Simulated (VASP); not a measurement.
# Sb (P6_3/mmc) in VASP: notebook

The runs below take Sb through relaxation of cell and atoms, single point, with PBEsol.

All numbers are computed with VASP 6.6.1; they aren't measurements. Logs are shortened: lines on timing, memory, paths and dates and some standing lists are left out, and cuts for length are marked.

## (1) The cell of the first run

Symmetry: P6_3/mmc, No. 194, hexagonal system. Conventional cell: a = 2.897 Å, b = 2.897 Å, c = 4.498 Å, α = 90.00°, β = 90.00°, γ = 120.00°. Sb (site symmetry -6m2) has 12 Sb at 2.80 to 2.90 Å within 3.7 Å.

This isn't the form of Sb at room conditions, which is rhombohedral.

## (2) Relaxation of cell and atoms, PBEsol

INCAR

```
PREC = Accurate ; ENCUT = 500
EDIFF = 1E-7 ; ISMEAR = 0
SIGMA = 0.1 ; LREAL = False
LASPH = True ; NELM = 120
ALGO = Normal ; ISIF = 3
LWAVE = False ; LCHARG = False
GGA = PS ; IBRION = 2
NSW = 80 ; EDIFFG = -0.05
GGA_COMPAT = False ; NELMIN = 4
```

KPOINTS

```
Automatic mesh
0
Gamma
  6 6 4
```

POSCAR

```
Sb
1.0
    2.8968574157      0.0000000000      0.0000000000
   -1.4484287078      2.5087521131      0.0000000000
    0.0000000000      0.0000000000      4.4978668090
Sb
2
Direct
    0.3333333333      0.6666666667      0.2500000000
    0.6666666667      0.3333333333      0.7500000000
```

Potentials or basis: VASP PAW PBE potentials, release 64 (Sb).

Launch:

```console
> cat potpaw_PBE.64/Sb/POTCAR > POTCAR
> mpirun -np 1 vasp_std > vasp.out
```

OUTCAR:

```text
PREC = Accurate
   ENCUT = 500
   EDIFF = 1E-7
   ISMEAR = 0
   LREAL = False
   LASPH = True
   NELM = 120
   ISIF = 3
   GGA = PS
   IBRION = 2
   NSW = 80
   EDIFFG = -0.05
   NELMIN = 4

 ion  position               nearest neighbor table
   1  0.333  0.667  0.250-   2 2.80   2 2.80   2 2.80   2 2.80   2 2.80   2 2.80
   2  0.667  0.333  0.750-   1 2.80   1 2.80   1 2.80   1 2.80   1 2.80   1 2.80

  LATTYP: Found a hexagonal cell.
 ALAT       =     2.8968574157
 C/A-ratio  =     1.5526711065

  Lattice vectors:

 A1 = (   2.8968574157,   0.0000000000,   0.0000000000)
 A2 = (  -1.4484287078,   2.5087521131,   0.0000000000)
 A3 = (   0.0000000000,   0.0000000000,   4.4978668090)

Analysis of symmetry for initial positions (statically):
=====================================================================
 Subroutine PRICEL returns:
 Original cell was already a primitive cell.

 Routine SETGRP: Setting up the symmetry group for a
 hexagonal supercell.

 Subroutine GETGRP returns: Found 24 space group operations
 (whereof 12 operations were pure point group operations)
 out of a pool of 24 trial point group operations.

The static configuration has the point symmetry D_3d.
 The point group associated with its full space group is D_6h.

Analysis of symmetry for dynamics (positions and initial velocities):
=====================================================================
 Subroutine PRICEL returns:
 Original cell was already a primitive cell.

 Routine SETGRP: Setting up the symmetry group for a
 hexagonal supercell.

 Subroutine GETGRP returns: Found 24 space group operations
 (whereof 12 operations were pure point group operations)
 out of a pool of 24 trial point group operations.

The dynamic configuration has the point symmetry D_3d.
 The point group associated with its full space group is D_6h.

 Subroutine INISYM returns: Found 24 space group operations
 (whereof 12 operations are pure point group operations),
 and found     1 'primitive' translations

----------------------------------------------------------------------------------------

                                     Primitive cell

  volume of cell :      32.6882

  direct lattice vectors                    reciprocal lattice vectors
     2.896857416  0.000000000  0.000000000     0.345201664  0.199302274  0.000000000
    -1.448428708  2.508752113  0.000000000     0.000000000  0.398604547  0.000000000
     0.000000000  0.000000000  4.497866809     0.000000000  0.000000000  0.222327615

  length of vectors
     2.896857416  2.896857416  4.497866809     0.398604547  0.398604547  0.222327615

  position of ions in fractional coordinates (direct lattice)
     0.333333333  0.666666667  0.250000000
     0.666666667  0.333333333  0.750000000

  ion indices of the primitive-cell ions
   primitive index   ion index
                 1           1
                 2           2

----------------------------------------------------------------------------------------

 KPOINTS: Automatic mesh

Automatic generation of k-mesh.
 Grid dimensions read from file:
 generate k-points for:    6    6    4

 Generating k-lattice:

  Cartesian coordinates                     Fractional coordinates (reciprocal lattice)
     0.057533611  0.033217046  0.000000000     0.166666667 -0.000000000  0.000000000
     0.000000000  0.066434091  0.000000000     0.000000000  0.166666667  0.000000000
     0.000000000  0.000000000  0.055581904     0.000000000  0.000000000  0.250000000

  Length of vectors
     0.066434091  0.066434091  0.055581904

  Shift w.r.t. Gamma in fractional coordinates (k-lattice)
     0.000000000  0.000000000  0.000000000

 Subroutine IBZKPT returns following result:
 ===========================================

 Found     21 irreducible k-points:

 Following reciprocal coordinates:
            Coordinates               Weight
  0.000000  0.000000  0.000000      1.000000
  0.166667  0.000000  0.000000      6.000000
  0.333333 -0.000000  0.000000      6.000000
  0.500000 -0.000000  0.000000      3.000000
  0.166667  0.166667  0.000000      6.000000
  0.333333  0.166667  0.000000     12.000000
[... 13 lines left out ...]
  0.333333  0.166667  0.500000     12.000000
  0.333333  0.333333  0.500000      2.000000
   k-points           NKPTS =     21   k-points in BZ     NKDIM =     21   number of bands    NBANDS=      9
   number of dos      NEDOS =    301   number of ions     NIONS =      2
   total plane-waves  NPLWV =  20736
   dimension x,y,z NGX =    24 NGY =   24 NGZ =   36
   dimension x,y,z NGXF=    48 NGYF=   48 NGZF=   72
   ions per type =               2
   NGX,Y,Z   is equivalent  to a cutoff of  13.77, 13.77, 13.31 a.u.
   NGXF,Y,Z  is equivalent  to a cutoff of  27.55, 27.55, 26.61 a.u.
 SYSTEM =  unknown system
   PREC   = accura    normal or accurate (medium, high low for compatibility)
   ISTART =      0    job   : 0-new  1-cont  2-samecut
   ICHARG =      2    charge: 1-file 2-atom 10-const
   ISPIN  =      1    spin polarized calculation?
   LNONCOLLINEAR =      F non collinear calculations
   LSORBIT =      F    spin-orbit coupling
   LASPH  =      T    aspherical Exc in radial PAW
   ENCUT  =  500.0 eV  36.75 Ry    6.06 a.u.   5.28  5.28  8.20*2*pi/ulx,y,z
   NELM   =    120;   NELMIN=  4; NELMDL= -5     # of ELM steps
   EDIFF  = 0.1E-06   stopping-criterion for ELM
   LREAL  =      F    real-space projection
   EDIFFG = -.5E-01   stopping-criterion for IOM
   NSW    =     80    number of steps for IOM
   IBRION =      2    ionic relax: 0-MD 1-quasi-New 2-CG
   NFREE  =      1    steps in history (QN), initial steepest desc. (CG)
   ISIF   =      3    stress and relaxation
   ISYM   =      2    0-nonsym 1-usesym 2-fastsym
   POTIM  = 0.5000    time-step for ionic-motion
   TEBEG  =    0.0;   TEEND  =   0.0 temperature during run
   PSTRESS=    0.0 pullay stress
   NELECT =      10.0000    total number of electrons
   NUPDOWN=      -1.0000    fix difference up-down
   EMIN   =  10.00;   EMAX   =-10.00  energy-range for DOS
   EFERMI =   0.00;   METHOD = LEGACY
   ISMEAR =     0;   SIGMA  =   0.10  broadening in eV -4-tet -1-fermi 0-gaus
   EFERMI_NEDOS =   21; number of points for ismear=-14 and -15
   IALGO  =     38    algorithm
   IMIX   =      4    mixing-type and parameters
     AMIX     =   0.40;   BMIX     =  1.00
     AMIX_MAG =   1.60;   BMIX_MAG =  1.00
  volume/ion in A,a.u.               =      16.34       110.30
  Fermi-wavevector in a.u.,A,eV,Ry     =   1.103090  2.084538 16.555677  1.216808
  Thomas-Fermi vector in A             =   2.239543
   LORBIT       =      0    0 simple, 1 ext, 2 COOP (PROOUT), +10 PAW based schemes
   GGA     = PS    functional components
   LHFCALC =     F    Hartree Fock is set to
   AEXX    =    0.0000 exact exchange contribution
   IVDW    =     0    specifies the selected vdW correction
   LEPSILON=     F    determine dielectric tensor
   LRPA    =     F    only Hartree local field effects (RPA)
 conjugate gradient relaxation of ions
 non-spin polarized calculation
 Gauss-broadening in eV      SIGMA  =   0.10
  energy-cutoff  :      500.00
  volume of cell :       32.69
 maximum number of plane-waves:       844
 NGX is ok and might be reduce to    24

--------------------------------------- Ionic step        1  -------------------------------------------

 number of electron      10.0000000 magnetization

 Free energy of the ion-electron system (eV)
  ---------------------------------------------------
  ext. energy  EPLUGINS =         0.00000000
  ---------------------------------------------------
  free energy    TOTEN  =        -4.93731355 eV

  energy without entropy =       -4.93055692  energy(sigma->0) =       -4.93393524

 E-fermi :  16.8843     XC(G=0): -12.6309

 val. band max:       16.6427678621   @ k =   0.1667   0.0000   0.0000
 cond. band min:      16.9092917650   @ k =   0.5000  -0.0000   0.2500
 fundamental gap:      0.2665239028
 Fermi energy:        16.8843247037

 k-point     1 :       0.0000    0.0000    0.0000
  band No.  band energies     occupation
      1      -1.5113      2.00000
      2       6.6009      2.00000
      3       6.9905      2.00000
      4      21.9864      0.00000
      5      21.9864      0.00000
      6      24.6264      0.00000
      7      24.6264      0.00000
      8      25.2155      0.00000
      9      25.7343      0.00000
[... 271 lines left out ...]
  energy  without entropy=       -4.9305569248  energy(sigma->0) =       -4.93393524

--------------------------------------- Ionic step        2  -------------------------------------------

 number of electron      10.0000002 magnetization

 E-fermi :   1.9769     XC(G=0):  -7.7569

 val. band max:        1.9146444107   @ k =   0.3333   0.1667   0.2500
 cond. band min:       1.9910056992   @ k =   0.5000  -0.0000   0.0000
 fundamental gap:      0.0763612886
 Fermi energy:         1.9769140568

 k-point     1 :       0.0000    0.0000    0.0000
  band No.  band energies     occupation
      1      -7.5559      2.00000
      2      -6.3169      2.00000
      3      -0.6585      2.00000
      4       3.1215      0.00000
      5       3.1215      0.00000
      6       3.7894      0.00000
      7       3.7894      0.00000
      8       4.0999      0.00000
      9       7.2040      0.00000
[... 303 lines left out ...]
  FREE ENERGIE OF THE ION-ELECTRON SYSTEM (eV)
  ---------------------------------------------------
  free  energy   TOTEN  =        -8.6664167323 eV

  energy  without entropy=       -8.6617889593  energy(sigma->0) =       -8.66410285

[... ionic steps 4 to 7 ...]

--------------------------------------- Ionic step        8  -------------------------------------------

 number of electron      10.0000000 magnetization

------------------------ aborting loop because EDIFF is reached ----------------------------------------

  FORCE on cell =-STRESS in cart. coord.  units (eV):
  Direction    XX          YY          ZZ          XY          YZ          ZX
  --------------------------------------------------------------------------------------
  -------------------------------------------------------------------------------------
  Total        0.2633068      0.2633068      0.0228464      0.0000000      0.0000000      0.0000000
  in kB        8.1571755      8.1571755      0.7077754      0.0000000      0.0000000      0.0000000
  external PRESSURE =       5.6740421 kB  Pullay stress =       0.0000000 kB
[... 57 lines left out ...]
  energy  without entropy=       -8.8077283088  energy(sigma->0) =       -8.80863211

--------------------------------------- Ionic step       10  -------------------------------------------

 number of electron      10.0000000 magnetization

 Free energy of the ion-electron system (eV)
  ---------------------------------------------------
  ext. energy  EPLUGINS =         0.00000000
  ---------------------------------------------------
  free energy    TOTEN  =        -8.80963956 eV

  energy without entropy =       -8.80783228  energy(sigma->0) =       -8.80873592

 E-fermi :   8.9243     XC(G=0): -10.4758

 val. band max:        8.6370508985   @ k =   0.5000  -0.0000   0.0000
 cond. band min:       9.0221214696   @ k =   0.1667   0.1667   0.5000
 fundamental gap:      0.3850705712
 Fermi energy:         8.9243311354

 k-point     1 :       0.0000    0.0000    0.0000
  band No.  band energies     occupation
      1      -4.3920      2.00000
      2      -0.7633      2.00000
      3       2.7296      2.00000
      4      12.9184      0.00000
      5      12.9184      0.00000
      6      13.9419      0.00000
      7      14.4790      0.00000
      8      14.4790      0.00000
      9      17.1009      0.00000
[... 267 lines left out ...]
  FREE ENERGIE OF THE ION-ELECTRON SYSTEM (eV)
  ---------------------------------------------------
  free  energy   TOTEN  =        -8.8096395599 eV

  energy  without entropy=       -8.8078322833  energy(sigma->0) =       -8.80873592

 reached required accuracy - stopping structural energy minimisation
```

Wall time 82 s (1 thread of Intel Xeon (Emerald Rapids), shared host); peak memory 0.15 GiB.

Results:

```yaml
Free_energy: -8.8096 eV
Relaxed_volume: 26.05 Å³/atom
Relaxed_cell: a = 3.292 Å, b = 3.292 Å, c = 5.551 Å, α = 90.00°, β = 90.00°, γ = 120.00°
Space_group_after_relaxing_to_0.1_Å: P6_3/mmc (No. 194)
Energy_gained_by_relaxing: 1936.2 meV/atom
Ionic_steps: 10
Pressure_after_relaxing: 0.0 GPa
Band_gap_on_the_k_mesh: zero (bands 5 and 6 overlap by 8.29 eV)
```

Step by step:
```
step  energy change (eV)  largest force (eV/Å)  pressure (GPa)  volume (Å³)
   1              0.0000                0.0000           94.86        32.69
   2             -0.8252                0.0000           -9.74       103.16
   3             -3.7291                0.0000           -3.35        55.71
   4             -3.7529                0.0000           -1.80        54.20
   5             -3.7608                0.0000           -0.01        52.72
   6             -3.8685                0.0000           -1.24        53.07
   7             -3.8686                0.0000           -1.24        53.06
   8             -3.8714                0.0000            0.57        51.72
   9             -3.8722                0.0000           -0.04        52.15
  10             -3.8723                0.0000            0.01        52.10
```

Final structure:
```
Sb
1.0
     3.29204    0.00000    0.00000
    -1.64602    2.85099    0.00000
     0.00000    0.00000    5.55127
Sb
2
Cartesian
  0.0000 1.9007 1.3878
  1.6460 0.9503 4.1635
```

Caveat: the k points lie up to 0.37 Å⁻¹ apart in the final cell, too coarse for converged energies and pressures of a metal; the volume moved by over 15 % at a fixed basis, so the end points are rough; the PAW data sets were made with another functional, which shifts forces and pressure a little; spin-orbit coupling is left out, which moves the levels of the heavy elements.

(Continued in part 2 of 2.)

The gap in the log of VASP goes by the Fermi energy; the results here count the filled bands.